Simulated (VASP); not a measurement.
# Ag (Fm-3m) in VASP: single point with LDA

Aim: the single point of Ag with LDA.

All numbers are computed with VASP 6.6.1; they aren't measurements. Logs are shortened: lines on timing, memory, paths and dates and some standing lists are left out, and cuts for length are marked.

## 1. The cell of the first run

The structure is cubic, space group Fm-3m (No. 225). Conventional cell: a = 4.001 Å, b = 4.001 Å, c = 4.001 Å, α = 90.00°, β = 90.00°, γ = 90.00°. Within 3.7 Å of Ag (site symmetry m-3m) lie 12 Ag at 2.83 Å.

## 2. Single point, LDA

INCAR reads:

```
SYSTEM = Ag
ALGO     = Normal         ! electronic algorithm
EDIFF    = 1E-6           ! SCF threshold, eV
ENCUT    = 500            ! plane-wave cutoff, eV
GGA      = CA             ! functional
GGA_COMPAT= .FALSE.      
ISIF     = 2              ! what is computed and relaxed
ISMEAR   = -1             ! smearing method
LASPH    = .TRUE.         ! aspherical terms in the spheres
LCHARG   = .FALSE.        ! write CHGCAR
LREAL    = .FALSE.        ! projectors in reciprocal space
LWAVE    = .FALSE.        ! write WAVECAR
NBANDS   = 12             ! bands
NELM     = 120            ! most SCF steps
PREC     = Accurate       ! precision mode
SIGMA    = 0.05           ! smearing width, eV
```

KPOINTS reads:

```
k-points
0
G
  21 21 21
  0 0 0
```

POSCAR reads:

```
Ag
1.0
    0.0000000000      2.0003158975      2.0003158975
    2.0003158975      0.0000000000      2.0003158975
    2.0003158975      2.0003158975      0.0000000000
Ag
1
Direct
    0.0000000000      0.0000000000      0.0000000000
```

Potentials or basis: VASP PAW LDA potentials, release 64 (Ag).

The run is started by

```bash
$ cat potpaw_LDA.64/Ag/POTCAR > POTCAR
$ mpirun -np 1 vasp_std > vasp.out
```

OUTCAR:

```text
SYSTEM = Ag
   EDIFF = 1E-6
   ENCUT = 500
   GGA = CA
   ISIF = 2
   ISMEAR = -1
   LASPH = .TRUE.
   LREAL = .FALSE.
   NELM = 120
   PREC = Accurate

 ion  position               nearest neighbor table
   1  0.000  0.000  0.000-

  LATTYP: Found a face centered cubic cell.
 ALAT       =     4.0006317950

  Lattice vectors:

 A1 = (   0.0000000000,   2.0003158975,   2.0003158975)
 A2 = (   2.0003158975,   0.0000000000,   2.0003158975)
 A3 = (   2.0003158975,   2.0003158975,   0.0000000000)

Analysis of symmetry for initial positions (statically):
=====================================================================
 Subroutine PRICEL returns:
 Original cell was already a primitive cell.

 Routine SETGRP: Setting up the symmetry group for a
 face centered cubic supercell.

 Subroutine GETGRP returns: Found 48 space group operations
 (whereof 48 operations were pure point group operations)
 out of a pool of 48 trial point group operations.

The static configuration has the point symmetry O_h .

Analysis of symmetry for dynamics (positions and initial velocities):
=====================================================================
 Subroutine PRICEL returns:
 Original cell was already a primitive cell.

 Routine SETGRP: Setting up the symmetry group for a
 face centered cubic supercell.

 Subroutine GETGRP returns: Found 48 space group operations
 (whereof 48 operations were pure point group operations)
 out of a pool of 48 trial point group operations.

The dynamic configuration has the point symmetry O_h .

 Subroutine INISYM returns: Found 48 space group operations
 (whereof 48 operations are pure point group operations),
 and found     1 'primitive' translations

----------------------------------------------------------------------------------------

                                     Primitive cell

  volume of cell :      16.0076

  direct lattice vectors                    reciprocal lattice vectors
     0.000000000  2.000315898  2.000315898    -0.249960519  0.249960519  0.249960519
     2.000315898  0.000000000  2.000315898     0.249960519 -0.249960519  0.249960519
     2.000315898  2.000315898  0.000000000     0.249960519  0.249960519 -0.249960519

  length of vectors
     2.828873871  2.828873871  2.828873871     0.432944319  0.432944319  0.432944319

  position of ions in fractional coordinates (direct lattice)
     0.000000000  0.000000000  0.000000000

  ion indices of the primitive-cell ions
   primitive index   ion index
                 1           1

----------------------------------------------------------------------------------------

 KPOINTS: k-points

Automatic generation of k-mesh.
 Grid dimensions read from file:
 generate k-points for:   21   21   21

 Generating k-lattice:

  Cartesian coordinates                     Fractional coordinates (reciprocal lattice)
    -0.011902882  0.011902882  0.011902882     0.047619048  0.000000000  0.000000000
     0.011902882 -0.011902882  0.011902882     0.000000000  0.047619048  0.000000000
     0.011902882  0.011902882 -0.011902882     0.000000000  0.000000000  0.047619048

  Length of vectors
     0.020616396  0.020616396  0.020616396

  Shift w.r.t. Gamma in fractional coordinates (k-lattice)
     0.000000000  0.000000000  0.000000000

 Subroutine IBZKPT returns following result:
 ===========================================

 Found    286 irreducible k-points:

 Following reciprocal coordinates:
            Coordinates               Weight
  0.000000  0.000000  0.000000      1.000000
  0.047619  0.000000  0.000000      8.000000
  0.095238  0.000000  0.000000      8.000000
  0.142857  0.000000  0.000000      8.000000
  0.190476  0.000000  0.000000      8.000000
  0.238095  0.000000  0.000000      8.000000
[... 16 lines left out ...]
 -0.428571  0.047619  0.000000     24.000000
 -0.380952  0.047619  0.000000     24.000000
 [... further k-points ...]
   k-points           NKPTS =    286   k-points in BZ     NKDIM =    286   number of bands    NBANDS=     12
   number of dos      NEDOS =    301   number of ions     NIONS =      1
   total plane-waves  NPLWV =  13824
   dimension x,y,z NGX =    24 NGY =   24 NGZ =   24
   dimension x,y,z NGXF=    48 NGYF=   48 NGZF=   48
   ions per type =               1
   NGX,Y,Z   is equivalent  to a cutoff of  14.10, 14.10, 14.10 a.u.
   NGXF,Y,Z  is equivalent  to a cutoff of  28.21, 28.21, 28.21 a.u.
 SYSTEM =  Ag
   PREC   = accura    normal or accurate (medium, high low for compatibility)
   ISTART =      0    job   : 0-new  1-cont  2-samecut
   ICHARG =      2    charge: 1-file 2-atom 10-const
   ISPIN  =      1    spin polarized calculation?
   LNONCOLLINEAR =      F non collinear calculations
   LSORBIT =      F    spin-orbit coupling
   LASPH  =      T    aspherical Exc in radial PAW
   ENCUT  =  500.0 eV  36.75 Ry    6.06 a.u.   5.16  5.16  5.16*2*pi/ulx,y,z
   NELM   =    120;   NELMIN=  2; NELMDL= -5     # of ELM steps
   EDIFF  = 0.1E-05   stopping-criterion for ELM
   LREAL  =      F    real-space projection
   EDIFFG = 0.1E-04   stopping-criterion for IOM
   NSW    =      0    number of steps for IOM
   IBRION =     -1    ionic relax: 0-MD 1-quasi-New 2-CG
   NFREE  =      0    steps in history (QN), initial steepest desc. (CG)
   ISIF   =      2    stress and relaxation
   ISYM   =      2    0-nonsym 1-usesym 2-fastsym
   POTIM  = 0.5000    time-step for ionic-motion
   TEBEG  =    0.0;   TEEND  =   0.0 temperature during run
   PSTRESS=    0.0 pullay stress
   NELECT =      11.0000    total number of electrons
   NUPDOWN=      -1.0000    fix difference up-down
   EMIN   =  10.00;   EMAX   =-10.00  energy-range for DOS
   EFERMI =   0.00;   METHOD = LEGACY
   ISMEAR =    -1;   SIGMA  =   0.05  broadening in eV -4-tet -1-fermi 0-gaus
   EFERMI_NEDOS =   21; number of points for ismear=-14 and -15
   IALGO  =     38    algorithm
   IMIX   =      4    mixing-type and parameters
     AMIX     =   0.40;   BMIX     =  1.00
     AMIX_MAG =   1.60;   BMIX_MAG =  1.00
  volume/ion in A,a.u.               =      16.01       108.02
  Fermi-wavevector in a.u.,A,eV,Ry     =   1.444654  2.730000 28.395697  2.087025
  Thomas-Fermi vector in A             =   2.562924
   LORBIT       =      0    0 simple, 1 ext, 2 COOP (PROOUT), +10 PAW based schemes
   GGA     = CA    functional components
   LHFCALC =     F    Hartree Fock is set to
   AEXX    =    0.0000 exact exchange contribution
   IVDW    =     0    specifies the selected vdW correction
   LEPSILON=     F    determine dielectric tensor
   LRPA    =     F    only Hartree local field effects (RPA)
 non-spin polarized calculation
  energy-cutoff  :      500.00
  volume of cell :       16.01
 maximum number of plane-waves:       419
 NGX is ok and might be reduce to    24

 number of electron      11.0000002 magnetization

 Free energy of the ion-electron system (eV)
  ---------------------------------------------------
  ext. energy  EPLUGINS =         0.00000000
  ---------------------------------------------------
  free energy    TOTEN  =        -3.78089911 eV

  energy without entropy =       -3.77784939  energy(sigma->0) =       -3.77937425

 E-fermi :   9.1179     XC(G=0): -12.9589

 val. band max:        9.1118158993   @ k =  -0.3810   0.1429   0.0476
 cond. band min:       9.1230484645   @ k =  -0.3333   0.1905   0.0476
 fundamental gap:      0.0112325653
 Fermi energy:         9.1178623567

 k-point     1 :       0.0000    0.0000    0.0000
  band No.  band energies     occupation
      1       0.7621      2.00000
      2       4.0501      2.00000
      3       4.0501      2.00000
      4       4.0501      2.00000
      5       5.2283      2.00000
      6       5.2283      2.00000
      7      25.2045      0.00000
      8      29.0874      0.00000
      9      29.0874      0.00000
     10      29.0874      0.00000
     11      34.2688      0.00000
     12      35.6959      0.00000

 k-point     2 :       0.0476    0.0000    0.0000
  band No.  band energies     occupation
      1       0.8372      2.00000
      2       4.0306      2.00000
      3       4.0725      2.00000
      4       4.0725      2.00000
      5       5.2191      2.00000
      6       5.2191      2.00000
      7      25.2418      0.00000
      8      28.4606      0.00000
      9      29.1345      0.00000
     10      29.1345      0.00000
     11      34.5032      0.00000
     12      35.5745      0.00000

 k-point     3 :       0.0952    0.0000    0.0000
  band No.  band energies     occupation
      1       1.0566      2.00000
      2       3.9807      2.00000
      3       4.1334      2.00000
      4       4.1334      2.00000
      5       5.1980      2.00000
      6       5.1980      2.00000
      7      25.2455      0.00000
      8      27.1799      0.00000
      9      29.2627      0.00000
     10      29.2627      0.00000
     11      33.8539      0.00000
     12      35.1862      0.00000

 k-point     4 :       0.1429    0.0000    0.0000
  band No.  band energies     occupation
      1       1.3985      2.00000
      2       3.9302      2.00000
      3       4.2120      2.00000
      4       4.2120      2.00000
      5       5.1862      2.00000
      6       5.1862      2.00000
      7      24.5724      0.00000
      8      26.3180      0.00000
      9      29.4289      0.00000
     10      29.4289      0.00000
     11      32.9953      0.00000
     12      34.5374      0.00000

 k-point     5 :       0.1905    0.0000    0.0000
  band No.  band energies     occupation
      1       1.8076      2.00000
      2       3.9444      2.00000
      3       4.2725      2.00000
      4       4.2725      2.00000
      5       5.2186      2.00000
      6       5.2186      2.00000
      7      22.9731      0.00000
      8      26.1635      0.00000
      9      29.5505      0.00000
     10      29.5505      0.00000
     11      32.4829      0.00000
     12      33.7716      0.00000
[... 228 lines left out ...]
      1       2.3074      2.00000
      2       4.0036      2.00000
      3       4.0764      2.00000
      4       5.8775      2.00000
      5       6.1246      2.00000
      6       8.3707      2.00000
      7      13.4297      0.00000
      8      24.5020      0.00000
      9      27.1041      0.00000
     10      27.2467      0.00000
     11      33.1052      0.00000
     12      33.1094      0.00000

 k-point    22 :      -0.4762    0.0476    0.0000
  band No.  band energies     occupation
      1       2.2975      2.00000
      2       3.9982      2.00000
      3       4.0619      2.00000
      4       5.9506      2.00000
      5       6.1118      2.00000
      6       8.6871      1.99964
      7      13.0293      0.00000
      8      24.4471      0.00000
      9      26.9518      0.00000
     10      27.2780      0.00000
     11      33.0444      0.00000
     12      33.1623      0.00000

 k-point    23 :      -0.4286    0.0476    0.0000
  band No.  band energies     occupation
      1       2.3185      2.00000
      2       4.0226      2.00000
      3       4.0759      2.00000
      4       5.9116      2.00000
      5       6.0184      2.00000
      6       8.1117      2.00000
      7      13.7862      0.00000
      8      24.5226      0.00000
      9      26.8914      0.00000
     10      27.6880      0.00000
     11      32.9325      0.00000
     12      33.1309      0.00000

 k-point    24 :      -0.3810    0.0476    0.0000
  band No.  band energies     occupation
      1       2.3639      2.00000
      2       4.0724      2.00000
      3       4.1171      2.00000
      4       5.7401      2.00000
      5       5.8568      2.00000
      6       7.1760      2.00000
      7      15.1958      0.00000
      8      24.7189      0.00000
      9      27.0486      0.00000
     10      28.3274      0.00000
     11      32.7625      0.00000
     12      32.9866      0.00000

 [... further k-points ...]

------------------------ aborting loop because EDIFF is reached ----------------------------------------

  FORCE on cell =-STRESS in cart. coord.  units (eV):
  Direction    XX          YY          ZZ          XY          YZ          ZX
  --------------------------------------------------------------------------------------
  -------------------------------------------------------------------------------------
  Total        0.0170636      0.0170636      0.0170636      0.0000000     -0.0000000     -0.0000000
  in kB        1.7078775      1.7078775      1.7078775      0.0000000     -0.0000000     -0.0000000
  external PRESSURE =       1.7078775 kB  Pullay stress =       0.0000000 kB

 VOLUME and BASIS-vectors are now :
 -----------------------------------------------------------------------------
  energy-cutoff  :      500.00
  volume of cell :       16.01
      direct lattice vectors                 reciprocal lattice vectors
     0.000000000  2.000315898  2.000315898    -0.249960519  0.249960519  0.249960519
     2.000315898  0.000000000  2.000315898     0.249960519 -0.249960519  0.249960519
     2.000315898  2.000315898  0.000000000     0.249960519  0.249960519 -0.249960519

 POSITION                                       TOTAL-FORCE (eV/Angst)
 -----------------------------------------------------------------------------------
      0.00000      0.00000      0.00000         0.000000      0.000000      0.000000
 -----------------------------------------------------------------------------------
    total drift:                               -0.000000      0.000000      0.000000

  FREE ENERGIE OF THE ION-ELECTRON SYSTEM (eV)
  ---------------------------------------------------
  free  energy   TOTEN  =        -3.7808991108 eV

  energy  without entropy=       -3.7778493932  energy(sigma->0) =       -3.77937425
```

Wall time 26 s (1 thread of Intel Xeon 8481C, shared host); peak memory 0.17 GiB.

Results:

| Item | Value |
| --- | --- |
| Free energy | -3.7809 eV |
| Pressure | 0.2 GPa |
| Band gap on the k mesh | zero (an odd number of electrons rules out a gap without spin polarisation) |

Levels at points of the mesh, in eV from the Fermi level:
| k point | band 4 | band 5 | band 6 | band 7 | band 8 | band 9 |
| --- | --- | --- | --- | --- | --- | --- |
| (0.00, 0.00, 0.00) | -5.07 | -3.89 | -3.89 | 16.09 | 19.97 | 19.97 |
